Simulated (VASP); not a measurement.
# GaN (P6_3mc) in VASP: single point with LDA

Aim: the single point of GaN with LDA.

Program: VASP 6.6.1. These are calculated values, not measurements. Logs are shortened: lines on timing, memory, paths and dates and some standing lists are left out, and cuts for length are marked.

## 1. The cell of the first run

It takes space group P6_3mc (No. 186, hexagonal). Conventional cell: a = 3.152 Å, b = 3.152 Å, c = 5.138 Å, α = 90.00°, β = 90.00°, γ = 120.00°. Ga (site symmetry 3m) has 4 N at 1.93 Å within 2.6 Å. Within 2.6 Å of N (site symmetry 3m) lie 4 Ga at 1.93 Å.

## 2. Single point, LDA

Input file INCAR:

```
ALGO     = Normal         # electronic algorithm
EDIFF    = 1E-6           # SCF threshold, eV
ENCUT    = 600            # plane-wave cutoff, eV
GGA      = CA             # functional
GGA_COMPAT= False        
ISIF     = 2              # what is computed and relaxed
ISMEAR   = 0              # smearing method
LASPH    = True           # aspherical terms in the spheres
LCHARG   = False          # write CHGCAR
LREAL    = False          # projectors in reciprocal space
LWAVE    = False          # write WAVECAR
NBANDS   = 26             # bands
NELM     = 120            # most SCF steps
PREC     = Accurate       # precision mode
SIGMA    = 0.01           # smearing width, eV
```

Input file KPOINTS:

```
k-points
0
Gamma
  8 8 5
```

Input file POSCAR:

```
GaN
1.0
    3.1518406047      0.0000000000      0.0000000000
   -1.5759203024      2.7295740324      0.0000000000
    0.0000000000      0.0000000000      5.1384627953
Ga N
2 2
Direct
    0.3333333333      0.6666666667      0.0001992406
    0.6666666667      0.3333333333      0.5001992406
    0.3333333333      0.6666666667      0.3766007594
    0.6666666667      0.3333333333      0.8766007594
```

Potentials or basis: VASP PAW LDA potentials, release 64 (Ga_d, N).

On the command line:

```bash
cat potpaw_LDA.64/Ga_d/POTCAR potpaw_LDA.64/N/POTCAR > POTCAR
mpirun -np 1 vasp_std > vasp.out
```

OUTCAR:

```text
EDIFF = 1E-6
   ENCUT = 600
   GGA = CA
   ISIF = 2
   ISMEAR = 0
   LASPH = True
   LREAL = False
   NELM = 120
   PREC = Accurate

 ion  position               nearest neighbor table
   1  0.333  0.667  0.000-   4 1.93   4 1.93   4 1.93   3 1.93
   2  0.667  0.333  0.500-   3 1.93   3 1.93   3 1.93   4 1.93
   3  0.333  0.667  0.377-   2 1.93   2 1.93   2 1.93   1 1.93
   4  0.667  0.333  0.877-   1 1.93   1 1.93   1 1.93   2 1.93

  LATTYP: Found a hexagonal cell.
 ALAT       =     3.1518406047
 C/A-ratio  =     1.6303054119

  Lattice vectors:

 A1 = (   3.1518406047,   0.0000000000,   0.0000000000)
 A2 = (  -1.5759203024,   2.7295740324,   0.0000000000)
 A3 = (   0.0000000000,   0.0000000000,   5.1384627953)

Analysis of symmetry for initial positions (statically):
=====================================================================
 Subroutine PRICEL returns:
 Original cell was already a primitive cell.

 Routine SETGRP: Setting up the symmetry group for a
 hexagonal supercell.

 Subroutine GETGRP returns: Found 12 space group operations
 (whereof  6 operations were pure point group operations)
 out of a pool of 24 trial point group operations.

The static configuration has the point symmetry C_3v.
 The point group associated with its full space group is C_6v.

Analysis of symmetry for dynamics (positions and initial velocities):
=====================================================================
 Subroutine PRICEL returns:
 Original cell was already a primitive cell.

 Routine SETGRP: Setting up the symmetry group for a
 hexagonal supercell.

 Subroutine GETGRP returns: Found 12 space group operations
 (whereof  6 operations were pure point group operations)
 out of a pool of 24 trial point group operations.

The dynamic configuration has the point symmetry C_3v.
 The point group associated with its full space group is C_6v.

 Subroutine INISYM returns: Found 12 space group operations
 (whereof  6 operations are pure point group operations),
 and found     1 'primitive' translations

----------------------------------------------------------------------------------------

                                     Primitive cell

  volume of cell :      44.2071

  direct lattice vectors                    reciprocal lattice vectors
     3.151840605  0.000000000  0.000000000     0.317274928  0.183178765  0.000000000
    -1.575920302  2.729574032  0.000000000     0.000000000  0.366357530  0.000000000
     0.000000000  0.000000000  5.138462795     0.000000000  0.000000000  0.194610731

  length of vectors
     3.151840605  3.151840605  5.138462795     0.366357530  0.366357530  0.194610731

  position of ions in fractional coordinates (direct lattice)
     0.333333333  0.666666667  0.000199241
     0.666666667  0.333333333  0.500199241
     0.333333333  0.666666667  0.376600759
     0.666666667  0.333333333  0.876600759

  ion indices of the primitive-cell ions
   primitive index   ion index
                 1           1
                 2           2
                 3           3
                 4           4

----------------------------------------------------------------------------------------

 KPOINTS: k-points

Automatic generation of k-mesh.
 Grid dimensions read from file:
 generate k-points for:    8    8    5

 Generating k-lattice:

  Cartesian coordinates                     Fractional coordinates (reciprocal lattice)
     0.039659366  0.022897346  0.000000000     0.125000000  0.000000000  0.000000000
     0.000000000  0.045794691  0.000000000     0.000000000  0.125000000  0.000000000
     0.000000000  0.000000000  0.038922146     0.000000000  0.000000000  0.200000000

  Length of vectors
     0.045794691  0.045794691  0.038922146

  Shift w.r.t. Gamma in fractional coordinates (k-lattice)
     0.000000000  0.000000000  0.000000000

 Subroutine IBZKPT returns following result:
 ===========================================

 Found     30 irreducible k-points:

 Following reciprocal coordinates:
            Coordinates               Weight
  0.000000  0.000000  0.000000      1.000000
  0.125000  0.000000  0.000000      6.000000
  0.250000  0.000000  0.000000      6.000000
  0.375000  0.000000  0.000000      6.000000
  0.500000  0.000000  0.000000      3.000000
  0.125000  0.125000  0.000000      6.000000
[... 16 lines left out ...]
  0.250000  0.000000  0.400000     12.000000
  0.375000  0.000000  0.400000     12.000000
 [... further k-points ...]
   k-points           NKPTS =     30   k-points in BZ     NKDIM =     30   number of bands    NBANDS=     26
   number of dos      NEDOS =    301   number of ions     NIONS =      4
   total plane-waves  NPLWV =  32928
   dimension x,y,z NGX =    28 NGY =   28 NGZ =   42
   dimension x,y,z NGXF=    56 NGYF=   56 NGZF=   84
   ions per type =               2   2
   NGX,Y,Z   is equivalent  to a cutoff of  14.77, 14.77, 13.59 a.u.
   NGXF,Y,Z  is equivalent  to a cutoff of  29.54, 29.54, 27.18 a.u.
 SYSTEM =  unknown system
   PREC   = accura    normal or accurate (medium, high low for compatibility)
   ISTART =      0    job   : 0-new  1-cont  2-samecut
   ICHARG =      2    charge: 1-file 2-atom 10-const
   ISPIN  =      1    spin polarized calculation?
   LNONCOLLINEAR =      F non collinear calculations
   LSORBIT =      F    spin-orbit coupling
   LASPH  =      T    aspherical Exc in radial PAW
   ENCUT  =  600.0 eV  44.10 Ry    6.64 a.u.   6.30  6.30 10.26*2*pi/ulx,y,z
   NELM   =    120;   NELMIN=  2; NELMDL= -5     # of ELM steps
   EDIFF  = 0.1E-05   stopping-criterion for ELM
   LREAL  =      F    real-space projection
   EDIFFG = 0.1E-04   stopping-criterion for IOM
   NSW    =      0    number of steps for IOM
   IBRION =     -1    ionic relax: 0-MD 1-quasi-New 2-CG
   NFREE  =      0    steps in history (QN), initial steepest desc. (CG)
   ISIF   =      2    stress and relaxation
   ISYM   =      2    0-nonsym 1-usesym 2-fastsym
   POTIM  = 0.5000    time-step for ionic-motion
   TEBEG  =    0.0;   TEEND  =   0.0 temperature during run
   PSTRESS=    0.0 pullay stress
   NELECT =      36.0000    total number of electrons
   NUPDOWN=      -1.0000    fix difference up-down
   EMIN   =  10.00;   EMAX   =-10.00  energy-range for DOS
   EFERMI =   0.00;   METHOD = LEGACY
   ISMEAR =     0;   SIGMA  =   0.01  broadening in eV -4-tet -1-fermi 0-gaus
   EFERMI_NEDOS =   21; number of points for ismear=-14 and -15
   IALGO  =     38    algorithm
   IMIX   =      4    mixing-type and parameters
     AMIX     =   0.40;   BMIX     =  1.00
     AMIX_MAG =   1.60;   BMIX_MAG =  1.00
  volume/ion in A,a.u.               =      11.05        74.58
  Fermi-wavevector in a.u.,A,eV,Ry     =   1.528780  2.888975 31.799089  2.337167
  Thomas-Fermi vector in A             =   2.636491
   LORBIT       =      0    0 simple, 1 ext, 2 COOP (PROOUT), +10 PAW based schemes
   GGA     = CA    functional components
   LHFCALC =     F    Hartree Fock is set to
   AEXX    =    0.0000 exact exchange contribution
   IVDW    =     0    specifies the selected vdW correction
   LEPSILON=     F    determine dielectric tensor
   LRPA    =     F    only Hartree local field effects (RPA)
 non-spin polarized calculation
 Gauss-broadening in eV      SIGMA  =   0.01
  energy-cutoff  :      600.00
  volume of cell :       44.21
 maximum number of plane-waves:      1489
 NGX is ok and might be reduce to    28

 number of electron      35.9999987 magnetization

 Free energy of the ion-electron system (eV)
  ---------------------------------------------------
  ext. energy  EPLUGINS =         0.00000000
  ---------------------------------------------------
  free energy    TOTEN  =       -27.91005585 eV

  energy without entropy =      -27.91005585  energy(sigma->0) =      -27.91005585

 E-fermi :   5.5547     XC(G=0): -12.2984

 val. band max:        5.4406011222   @ k =   0.0000   0.0000   0.0000
 cond. band min:       7.5853601890   @ k =   0.0000   0.0000   0.0000
 fundamental gap:      2.1447590668
 Fermi energy:         5.5546764730

 k-point     1 :       0.0000    0.0000    0.0000
  band No.  band energies     occupation
      1     -10.7023      2.00000
      2      -9.7213      2.00000
      3      -8.1475      2.00000
      4      -8.1302      2.00000
      5      -8.1302      2.00000
      6      -8.0631      2.00000
[... 18 lines left out ...]
     25      17.2186      0.00000
     26      17.2186      0.00000

 k-point     2 :       0.1250    0.0000    0.0000
  band No.  band energies     occupation
      1     -10.5400      2.00000
      2      -9.6814      2.00000
      3      -8.1294      2.00000
      4      -8.1066      2.00000
      5      -8.0825      2.00000
      6      -8.0425      2.00000
[... 18 lines left out ...]
     25      16.7497      0.00000
     26      17.5500      0.00000

 k-point     3 :       0.2500    0.0000    0.0000
  band No.  band energies     occupation
      1     -10.1585      2.00000
      2      -9.6065      2.00000
      3      -8.0871      2.00000
      4      -8.0652      2.00000
      5      -7.9987      2.00000
      6      -7.9504      2.00000
[... 18 lines left out ...]
     25      16.8976      0.00000
     26      18.2354      0.00000

 k-point     4 :       0.3750    0.0000    0.0000
  band No.  band energies     occupation
      1      -9.8348      2.00000
      2      -9.5599      2.00000
      3      -8.0747      2.00000
      4      -8.0497      2.00000
      5      -7.9576      2.00000
      6      -7.8950      2.00000
[... 18 lines left out ...]
     25      17.3527      0.00000
     26      18.8773      0.00000
[... 496 lines left out ...]
      1     -10.1424      2.00000
      2      -9.8638      2.00000
      3      -8.1021      2.00000
      4      -8.0889      2.00000
      5      -8.0799      2.00000
      6      -8.0650      2.00000
[... 18 lines left out ...]
     25      16.0550      0.00000
     26      16.5769      0.00000

 k-point    23 :       0.2500    0.0000    0.4000
  band No.  band energies     occupation
      1      -9.8750      2.00000
      2      -9.7022      2.00000
      3      -8.0763      2.00000
      4      -8.0477      2.00000
      5      -8.0280      2.00000
      6      -7.9923      2.00000
[... 18 lines left out ...]
     25      16.8098      0.00000
     26      17.4267      0.00000

 k-point    24 :       0.3750    0.0000    0.4000
  band No.  band energies     occupation
      1      -9.6761      2.00000
      2      -9.5920      2.00000
      3      -8.0860      2.00000
      4      -8.0491      2.00000
      5      -7.9854      2.00000
      6      -7.9294      2.00000
[... 18 lines left out ...]
     25      17.1338      0.00000
     26      18.1013      0.00000

 [... further k-points ...]

------------------------ aborting loop because EDIFF is reached ----------------------------------------

  FORCE on cell =-STRESS in cart. coord.  units (eV):
  Direction    XX          YY          ZZ          XY          YZ          ZX
  --------------------------------------------------------------------------------------
  -------------------------------------------------------------------------------------
  Total        0.2698516      0.2698516      0.2656344     -0.0000000      0.0000000      0.0000000
  in kB        9.7800997      9.7800997      9.6272559     -0.0000000      0.0000000      0.0000000
  external PRESSURE =       9.7291518 kB  Pullay stress =       0.0000000 kB

 VOLUME and BASIS-vectors are now :
 -----------------------------------------------------------------------------
  energy-cutoff  :      600.00
  volume of cell :       44.21
      direct lattice vectors                 reciprocal lattice vectors
     3.151840605  0.000000000  0.000000000     0.317274928  0.183178765  0.000000000
    -1.575920302  2.729574032  0.000000000     0.000000000  0.366357530  0.000000000
     0.000000000  0.000000000  5.138462795     0.000000000  0.000000000  0.194610731

 POSITION                                       TOTAL-FORCE (eV/Angst)
 -----------------------------------------------------------------------------------
     -0.00000      1.81972      0.00102         0.000000     -0.000000      0.001059
      1.57592      0.90986      2.57026        -0.000000      0.000000      0.001059
     -0.00000      1.81972      1.93515        -0.000000      0.000000     -0.001059
      1.57592      0.90986      4.50438         0.000000      0.000000     -0.001059
 -----------------------------------------------------------------------------------
    total drift:                               -0.000000     -0.000000      0.000565

  FREE ENERGIE OF THE ION-ELECTRON SYSTEM (eV)
  ---------------------------------------------------
  free  energy   TOTEN  =       -27.9100558496 eV

  energy  without entropy=      -27.9100558496  energy(sigma->0) =      -27.91005585
```

Run time: 44 s. Hardware: 1 thread of Intel Xeon 8481C, shared host; peak memory 0.17 GiB.

What came out:

- Free energy: -27.9101 eV
- Pressure: 1.0 GPa
- Band gap on the k mesh: 2.14 eV
